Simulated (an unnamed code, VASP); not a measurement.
## One calculation of NbC2, two programs

File INCAR:

```
ALGO = Normal
EDIFF = 1E-6
EDIFFG = -0.04
ENCUT = 600
GGA = PE
IBRION = 2
ISIF = 3
ISMEAR = 0
LASPH = True
LCHARG = False
LREAL = False
LWAVE = False
NELM = 60
NSW = 90
PREC = Accurate
SIGMA = 0.1
```

File KPOINTS:

```
k-points
0
Gamma
  6 6 2
```

File POSCAR:

```
NbC2
1.0
    2.7326104000      0.0000000000      0.0000000000
   -1.3663052000      2.3665100300      0.0000000000
    0.0000000000      0.0000000000     10.6269144000
Nb C
2 4
Direct
    0.3333333300      0.6666666700      0.2500000000
    0.6666666700      0.3333333300      0.7500000000
    0.3333333300      0.6666666700      0.6230000300
    0.6666666700      0.3333333300      0.1230000300
    0.3333333300      0.6666666700      0.8769999700
    0.6666666700      0.3333333300      0.3769999700
```

Input for the unnamed code:

```yaml
crystal:
  lattice:
    - [2.7326104, 0.0, 0.0]
    - [-1.3663052, 2.36651003, 0.0]
    - [0.0, 0.0, 10.6269144]
  atoms:
    - { symbol: Nb, position: [0.33333333, 0.66666667, 0.25] }
    - { symbol: Nb, position: [0.66666667, 0.33333333, 0.75] }
    - { symbol: C, position: [0.33333333, 0.66666667, 0.62300003] }
    - { symbol: C, position: [0.66666667, 0.33333333, 0.12300003] }
    - { symbol: C, position: [0.33333333, 0.66666667, 0.87699997] }
    - { symbol: C, position: [0.66666667, 0.33333333, 0.37699997] }
basis:
  ecutwfc: 420
kpoints:
  mp_grid: { grid: [6, 6, 2] }
hamiltonian:
  xc: pbe
scf:
  occupations: { method: gaussian, width: 0.1 }
  lower_state_search: "off"
output:
  forces: true
  stress: true
  eigenvalues: true
relax:
  adjacent_minimum: "off"
  f_tol: 0.04
  max_steps: 70
  cell: { stress_tol: 0.4 }
```

Change from the starting cell: species swapped into the MoS2 type (P6_3/mmc, No. 194).

Alike in both runs: task relaxation of cell and atoms; functional PBE; k mesh 6 × 6 × 2; occupations gaussian, width 0.1 eV; no spin polarisation.

|  | VASP | unnamed code |
| --- | --- | --- |
| version | VASP 6.6.1 | unnamed code |
| potentials or method | VASP PAW PBE potentials, release 64 (Nb_sv, C) | scalar-relativistic, plane waves, PAW |
| plane-wave cutoff (eV) | 600 | 420 |
| valence electrons in the cell | 42 | 42 |

```tsv
	VASP	unnamed code	unnamed code less VASP
gap on the k mesh at the Fermi level, each at its own relaxed structure (eV)	none	none	-
relaxed volume (Å³/atom)	11.82	11.99	+0.170
relaxed length of the cell vector where the two differ most in proportion (Å)	3.776	3.804	+0.0272
```

A gap of «none» marks a metal or a gap that the smearing closes.

The k mesh is coarse, so the values compare programs but aren't converged.

Time and hardware:

- unnamed code: 14 s of wall time on 1 thread of an AMD EPYC 9R45 (Zen 5), started by `dft run input.yaml --threads 1 --pin off --max-ram 2560MiB --backend cpu --events-out ev --progress --plain --runs-dir out`.

Each run was timed once on a shared host, so it is rough. The unnamed code's time covers its whole relaxation, of 24 steps. The unnamed code was a development build. These times show the scale of the cost.
